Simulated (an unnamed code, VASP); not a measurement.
EuRe3: VASP beside the unnamed code

Contents of INCAR:

```
  ALGO = Normal
  EDIFF = 1E-7
  ENCUT = 520
  GGA = PS
  ISIF = 2
  ISMEAR = 0
  ISPIN = 2
  LASPH = True
  LCHARG = False
  LMAXMIX = 6
  LORBIT = 11
  LREAL = False
  LWAVE = False
  MAGMOM = 6.77 0 0 0
  NBANDS = 31
  NELM = 150
  PREC = Accurate
  SIGMA = 0.05
```

File KPOINTS:

```
k-points
0
Gamma
  8 8 8
```

Contents of POSCAR:

```
EuRe3
1.0
    4.0909921036      0.0000000000      0.0000000000
    0.0000000000      4.0909921036      0.0000000000
    0.0000000000      0.0000000000      4.0909921036
Eu Re
1 3
Direct
    0.0000000000      0.0000000000      0.0000000000
    0.0000000000      0.5000000000      0.5000000000
    0.5000000000      0.5000000000      0.0000000000
    0.5000000000      0.0000000000      0.5000000000
```

Input for the unnamed code:

```yaml
crystal:
  lattice:
    - [4.0909921036, 0.0, 0.0]
    - [0.0, 4.0909921036, 0.0]
    - [0.0, 0.0, 4.0909921036]
  atoms:
    - { symbol: Eu, position: [0.0, 0.0, 0.0], spin: 6.77 }
    - { symbol: Re, position: [0.0, 0.5, 0.5] }
    - { symbol: Re, position: [0.5, 0.5, 0.0] }
    - { symbol: Re, position: [0.5, 0.0, 0.5] }
basis:
  ecutwfc: 420
  ecutrho_ratio: 4
kpoints:
  mp_grid: { grid: [8, 8, 8] }
hamiltonian:
  xc: pbesol
scf:
  occupations: { method: gaussian, width: 0.05 }
output:
  forces: true
  stress: true
  eigenvalues: true
  populations: true
magnetization:
  spin_polarized: true
```

Alike in both runs: task single point; functional PBEsol; k mesh 8 × 8 × 8; occupations gaussian, width 0.05 eV; collinear spin.

```csv
,VASP,unnamed code
version,VASP 6.6.1,unnamed code
potentials or method,"VASP PAW PBE potentials, release 64 (Eu, Re)","scalar-relativistic, plane waves, PAW"
plane-wave cutoff (eV),520,420
valence electrons in the cell,38,62
```

The unnamed code gave:

```
pressure (GPa)                                                : -4.1
net moment per atom (μB)                                      : 1.49
size of the moment on the site where the two differ most (μB) : 6.18
```

Task: What did VASP give for the same quantities?

Result: Pressure (GPa): -11.0; net moment per atom (μB): 0.12; size of the moment on the site where the two differ most (μB): 0.35.

The net moments are unlike, so the other rows may belong to different states. VASP's potentials were made for PBE, not for PBEsol. Site moments also hang on the region over which each program counts them. VASP's potentials hold 38 valence electrons a cell and the unnamed code's 62, so a difference there can come from the potentials and not from the codes.

Spin-orbit coupling is off throughout.
